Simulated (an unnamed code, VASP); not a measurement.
**Two plane-wave programs on Si9O16**

```xyz
25
Lattice="-4.1797 -4.1797 0.0000 4.1797 -4.1797 0.0000 0.0000 0.0000 5.3338" Properties=species:S:1:pos:R:3 pbc="T T T"
Si    0.0748   -4.3067   -0.0292
Si    2.0583   -2.1996    1.3264
Si   -0.0436   -4.3371    2.6331
Si    2.0482   -2.1808    3.8195
Si   -0.1588    0.9396   -0.1139
Si   -2.1180   -2.1378    1.4433
Si    0.0769   -0.1048    2.5756
Si   -1.8356   -2.1918    4.0168
Si   -0.2681   -1.1373    5.1790
O     1.3080   -3.0107   -0.0809
O     0.7979   -1.0539    1.2758
O    -1.1819   -5.7386   -0.0943
O     3.5095   -3.1721    1.4652
O     1.2816   -3.1084    2.5804
O     0.9104   -0.9808    3.8262
O    -1.4111   -5.4316    2.5676
O     3.4070   -3.2114    3.6837
O    -2.7493   -2.8659   -0.0067
O     0.5751   -5.2124    1.3729
O    -1.6620   -0.8481    0.6352
O    -0.7865   -3.4170    1.2499
O    -2.7769   -3.0596    2.6829
O     0.8574   -5.1424    3.9697
O    -1.1960   -1.3634    2.6908
O    -0.7986   -3.6356    3.9692
```

Alike in both runs: functional LDA; k mesh 2 × 2 × 2; occupations fermi-dirac, width 0.05 eV; no spin polarisation.

The unnamed code relaxed the structure, and its values are those at the end. VASP's run is a single point on that final structure, the one shown.

|  | VASP | unnamed code |
| --- | --- | --- |
| version | VASP 6.6.1 | unnamed code |
| potentials or method | VASP PAW LDA potentials, release 64 (Si, O_h) | scalar-relativistic, plane waves, PAW |
| plane-wave cutoff (eV) | 1000 | 420 |
| valence electrons in the cell | 132 | 132 |

```tsv
	VASP	unnamed code	unnamed code less VASP
rms of the force components (eV/Å)	0.021	0.006	-0.0151
```

The unnamed code warns that its potentials were made for another functional, while VASP's fit it. LDA's correlation is that of Perdew and Zunger in VASP and of Perdew and Wang (1992) in the unnamed code.

The k mesh is coarse, so the values compare programs but aren't converged.

Cost of the runs:

|  | unnamed code | VASP |
| --- | --- | --- |
| wall time | 150 s | not given |
| run on | 1 thread | 1 core |
| processor | Arm Neoverse V2 | Intel Xeon Platinum 8488C (Sapphire Rapids) |
| launch command | `dft run input.yaml --threads 1 --pin off --max-ram 3072MiB --backend cpu --events-out ev --progress --plain --runs-dir out` | `mpirun -np 1 vasp_std > vasp.out` |

Each time is that of a single run on a shared host, so it is rough. The unnamed code's time covers its whole relaxation, of 27 steps. The unnamed code was a development build.
